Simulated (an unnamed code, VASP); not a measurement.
## One calculation of GaAs, two programs

File POSCAR:

```
GaAs
1.0
    0.0000000000      2.8224809074      2.8224809074
    2.8224809074      0.0000000000      2.8224809074
    2.8224809074      2.8224809074      0.0000000000
Ga As
1 1
Direct
    0.0000000000      0.0000000000      0.0000000000
    0.2500000000      0.2500000000      0.2500000000
```

File INCAR.step1:

```
SYSTEM = GaAs
PREC = Accurate ; ENCUT = 550
ISMEAR = 0 ; SIGMA = 0.02
LREAL = .FALSE. ; LASPH = .TRUE.
NELM = 120 ; NBANDS = 16
GGA = PE ; ALGO = Normal
EDIFF = 1E-5 ; LWAVE = .TRUE.
LCHARG = .FALSE. ; GGA_COMPAT = .FALSE.
```

Contents of INCAR.step2:

```
SYSTEM = GaAs
PREC = Accurate ; ENCUT = 550
EDIFF = 1E-6 ; ISMEAR = 0
SIGMA = 0.02 ; LREAL = .FALSE.
LASPH = .TRUE. ; NELM = 120
ALGO = Normal ; ISIF = 2
LWAVE = .FALSE. ; LCHARG = .FALSE.
METAGGA = R2SCAN ; LMIXTAU = .TRUE.
LUSE_VDW = .TRUE. ; IVDW_NL = 2
BPARAM = 11.95 ; CPARAM = 0.0093
NBANDS = 16 ; ISTART = 1
GGA_COMPAT = .FALSE.
```

The input KPOINTS:

```
regular mesh
0
G
  8 8 8
  0 0 0
```

Input for the unnamed code:

```yaml
crystal:
  lattice:
    - [0.0, 2.8224809074, 2.8224809074]
    - [2.8224809074, 0.0, 2.8224809074]
    - [2.8224809074, 2.8224809074, 0.0]
  atoms:
    - { symbol: Ga, position: [0.0, 0.0, 0.0] }
    - { symbol: As, position: [0.25, 0.25, 0.25] }
basis:
  ecutwfc: 500
kpoints:
  mp_grid: { grid: [8, 8, 8] }
  band_path:
    path:
      - [[0.0, 0.0, 0.0], [-0.5, -0.5, 0.0], [-0.375, -0.375, 0.25]]
      - [[-0.375, 0.0, 0.375], [0.0, 0.0, 0.0], [0.0, 0.0, 0.5], [-0.5, -0.25, 0.25], [-0.5, -0.5, 0.0]]
    npoints: 10
hamiltonian:
  xc: r2scan
  dispersion: rvv10
  pseudopotentials: { kind: paw, paw: { folder: soft_1 } }
scf:
  occupations: { method: gaussian, width: 0.02 }
  n_extra_bands: 7
output:
  forces: true
  stress: true
  eigenvalues: true
  write_density: true
  write_potential: true
  elf: true
  volumetric_format: npy
```

Alike in both runs: task single point; functional r2SCAN; dispersion rVV10; k mesh 8 × 8 × 8; occupations gaussian, width 0.02 eV; no spin polarisation.

```csv
,VASP,unnamed code
version,VASP 6.6.1,unnamed code
potentials or method,"VASP PAW PBE potentials, release 64 (Ga_d, As)","scalar-relativistic, plane waves, PAW"
plane-wave cutoff (eV),550,500
valence electrons in the cell,18,28
```

The unnamed code gave:

| Quantity | Value |
| --- | --- |
| gap on the k mesh at the Fermi level (eV) | 1.04 |
| least direct gap on the mesh (eV) | 1.04 |
| pressure (GPa) | 0.0 |

Q: Estimate VASP's values.

A: gap on the k mesh at the Fermi level (eV): 1.02; least direct gap on the mesh (eV): 1.02; pressure (GPa): 0.2.

VASP's potentials were made for PBE, not for r2SCAN. VASP's potentials hold 18 valence electrons a cell and the unnamed code's 28, so a difference there can come from the potentials and not from the codes.

Cost of the runs:

|  | unnamed code | VASP |
| --- | --- | --- |
| wall time | 5.7 s | not given |
| run on | 2 threads | 1 core |
| processor | AMD EPYC 7R13 (Zen 3) | Intel Xeon 8259CL |
| launch command | `dft run input.yaml --threads 2 --pin off --max-ram 32768MiB --backend cpu --events-out ev --progress --plain --runs-dir out` | `mpirun -np 1 vasp_std > vasp.out` |

Each time is that of a single run on a host shared with other jobs, which can slow it. A time includes anything else that the run computed. The unnamed code was a development build.
